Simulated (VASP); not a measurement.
# Ta2N in VASP: notebook, part 2 of 2

VASP 6.6.1. Earlier steps stand in the parts before.

## Step 4: Single point, PBE+D3(BJ) (layers slid over each other)

Contents of INCAR:

```
SYSTEM = Ta2N
  PREC = Accurate
  ENCUT = 520
  EDIFF = 1E-6
  ISMEAR = 0
  SIGMA = 0.1
  LREAL = .FALSE.
  LASPH = .TRUE.
  NELM = 120
  ALGO = Normal
  ISIF = 2
  LWAVE = .FALSE.
  LCHARG = .FALSE.
  LDIPOL = .TRUE.
  IDIPOL = 3
  DIPOL = 0.5 0.5 0.395
  GGA = PE
  IVDW = 12
  NBANDS = 36
  GGA_COMPAT = .FALSE.
  NELMDL = -8
```

Contents of KPOINTS:

```
regular mesh
0
G
  12 12 1
  0 0 0
```

Contents of POSCAR:

```
Ta2N
1.0
    3.0708588097      0.0000000000      0.0000000000
   -1.5354294049      2.6594417407      0.0000000000
    0.0000000000      0.0000000000     22.2140388663
Ta N
4 2
Direct
    0.3333333333      0.6666666667      0.3086795460
    0.6666666667      0.3333333333      0.2025745983
    0.1666666667      1.6666666667      0.5880983168
    0.5000000000      1.3333333333      0.4819933690
    0.0000000000      0.0000000000      0.2556270722
   -0.1666666667      1.0000000000      0.5350458429
```

Potentials or basis: VASP PAW PBE potentials, release 64 (Ta_pv, N).

Command:

```sh
$ cat potpaw_PBE.64/Ta_pv/POTCAR potpaw_PBE.64/N/POTCAR > POTCAR
$ mpirun -np 1 vasp_std > vasp.out
```

OUTCAR:

```text
SYSTEM = Ta2N
   PREC = Accurate
   ENCUT = 520
   EDIFF = 1E-6
   ISMEAR = 0
   LREAL = .FALSE.
   LASPH = .TRUE.
   NELM = 120
   ISIF = 2
   GGA = PE
   IVDW = 12
   NELMDL = -8
 IVDW          = 12

 ion  position               nearest neighbor table
   1  0.333  0.667  0.309-   5 2.13   5 2.13   5 2.13   2 2.95   2 2.95   2 2.95
   2  0.667  0.333  0.203-   5 2.13   5 2.13   5 2.13   1 2.95   1 2.95   1 2.95
   3  0.167  0.667  0.588-   6 2.13   6 2.13   6 2.13   4 2.95   4 2.95   4 2.95
   4  0.500  0.333  0.482-   6 2.13   6 2.13   6 2.13   3 2.95   3 2.95   3 2.95
   5  0.000  0.000  0.256-   1 2.13   1 2.13   1 2.13   2 2.13   2 2.13   2 2.13
   6  0.833  0.000  0.535-   3 2.13   4 2.13   4 2.13   3 2.13   4 2.13   3 2.13

  LATTYP: Found a hexagonal cell.
 ALAT       =     3.0708588097
 C/A-ratio  =     7.2338196716

  Lattice vectors:

 A1 = (   3.0708588097,   0.0000000000,   0.0000000000)
 A2 = (  -1.5354294049,   2.6594417407,   0.0000000000)
 A3 = (   0.0000000000,   0.0000000000,  22.2140388663)

Analysis of symmetry for initial positions (statically):
[... 195 lines left out ...]
  band No.  band energies     occupation
      1     -34.9884      2.00000
      2     -34.9837      2.00000
      3     -34.2904      2.00000
      4     -34.2848      2.00000
      5     -34.1087      2.00000
      6     -34.1087      2.00000
[... 925 lines left out ...]
     35       3.1125      0.00000
     36       3.3579      0.00000

 [... further k-points ...]

------------------------ aborting loop because EDIFF is reached ----------------------------------------

 vacuum level on the upper side and lower side of the slab       (xc-potential included)        -0.194        -0.191

 Edisp (eV)   -2.08250

 E8    (eV) :    -1.0363

  FORCE on cell =-STRESS in cart. coord.  units (eV):
  Direction    XX          YY          ZZ          XY          YZ          ZX
  --------------------------------------------------------------------------------------
  -------------------------------------------------------------------------------------
  Total       0.24812     0.26180    -4.45747    -0.16632    -0.07849     0.63853
  in kB       2.19122     2.31209   -39.36596    -1.46883    -0.69320     5.63920
  external pressure =      -11.62 kB  Pullay stress =        0.00 kB

 VOLUME and BASIS-vectors are now :
 -----------------------------------------------------------------------------
  energy-cutoff  :      520.00
  volume of cell :      181.42
      direct lattice vectors                 reciprocal lattice vectors
     3.070858810  0.000000000  0.000000000     0.325641803  0.188009383  0.000000000
    -1.535429405  2.659441741  0.000000000     0.000000000  0.376018765  0.000000000
     0.000000000  0.000000000 22.214038866     0.000000000  0.000000000  0.045016577

 POSITION                                       TOTAL-FORCE (eV/Angst)
 -----------------------------------------------------------------------------------
     -0.00000      1.77296      6.85702        -0.079444      0.028715      1.445312
      1.53543      0.88648      4.50000         0.013650     -0.001112     -0.202413
     -0.51181      1.77296     13.06404        -0.013650      0.001112      0.202413
      1.02362      0.88648     10.70702         0.079444     -0.028715     -1.445312
      0.00000      0.00000      5.67851        -0.072573     -0.003645      0.086859
      2.55905      0.00000     11.88553         0.072573      0.003645     -0.086859
 -----------------------------------------------------------------------------------
    total drift:                               -0.000000      0.000000     -0.000073

  FREE ENERGIE OF THE ION-ELECTRON SYSTEM (eV)
  ---------------------------------------------------
  free  energy   TOTEN  =       -65.3991566037 eV

  energy  without entropy=      -65.3777179947  energy(sigma->0) =      -65.38843730

 vacuum level on the upper side and lower side of the slab         5.424         5.428
```

OSZICAR:

```text
N       E                     dE             d eps       ncg     rms          rms(c)
DAV:   1     0.487872993215E+03    0.48787E+03   -0.30202E+04  6136   0.137E+03
DAV:   2    -0.384978780314E+02   -0.52637E+03   -0.51527E+03  6340   0.388E+02
DAV:   3    -0.700213365221E+02   -0.31523E+02   -0.30804E+02  6916   0.849E+01
[... 18 lines left out ...]
DAV:  22    -0.633166215179E+02   -0.19308E-04   -0.23693E-06  4424   0.627E-03    0.227E-03
DAV:  23    -0.633166490416E+02   -0.27524E-04   -0.38594E-06  4432   0.796E-03    0.556E-04
DAV:  24    -0.633166518716E+02   -0.28300E-05   -0.29885E-07  3156   0.263E-03    0.418E-04
DAV:  25    -0.633166533286E+02   -0.14570E-05   -0.12816E-07  3072   0.159E-03    0.184E-04
DAV:  26    -0.633166537863E+02   -0.45769E-06   -0.46716E-08  2968   0.854E-04
   1 F= -.65399157E+02 E0= -.65388437E+02  d E =-.214386E-01
```

Run time: 17 min. Hardware: 1 thread of Oxide Virtual Turin-like, shared host; peak memory 0.53 GiB.

What came out:

| Property | Result |
| --- | --- |
| Free energy | -65.3992 eV |
| Largest force | 1.448 eV/Å |
| Band gap on the k mesh | zero (bands 27 and 28 overlap by 1.74 eV) |
| Dispersion energy per atom | -0.347 eV |

Forces on the atoms (eV/Å):
```
Ta  -0.079  0.029  1.445
Ta   0.014 -0.001 -0.202
Ta  -0.014  0.001  0.202
Ta   0.079 -0.029 -1.445
N   -0.073 -0.004  0.087
N    0.073  0.004 -0.087
```

Levels at points of the mesh, in eV from the Fermi level:
```
           k point  band 23  band 24  band 25  band 26  band 27  band 28  band 29  band 30  band 31  band 32
(0.00, 0.00, 0.00)    -1.81    -0.93    -0.92    -0.62    -0.62    -0.61    -0.61     0.81     1.33     1.38
(0.50, 0.00, 0.00)    -0.88    -0.26    -0.22    -0.11     1.13     1.20     1.26     1.82     1.95     2.62
(0.00, 0.50, 0.00)    -0.74    -0.48    -0.22    -0.21     1.12     1.19     1.68     1.80     2.01     2.42
(0.50, 0.50, 0.00)    -0.72    -0.53    -0.22    -0.20     1.09     1.19     1.70     1.83     2.14     2.30
```

Caveat: the cell differs from its parent crystal (layers slid over each other); spin-orbit coupling is left out, which moves the levels of the heavy elements.

## Step 5: Overview

```tsv
cell	gap on the mesh (eV)	largest force (eV/Å)
as given, atomic positions A	none	1.31
as given, atomic positions B	none	1.08
as given, atomic positions C	none	1.45
```

Alike in all rows: task single point; level PBE+D3(BJ); potentials or basis VASP PAW PBE potentials, release 64 (Ta_pv, N); no spin polarisation; k mesh 12 × 12 × 1; cutoff (eV) 520; smearing gaussian 0.1 eV.

Caveats: spin-orbit coupling is left out, which moves the levels of the heavy elements.

Absolute energies hang on the potentials; compare differences alone.
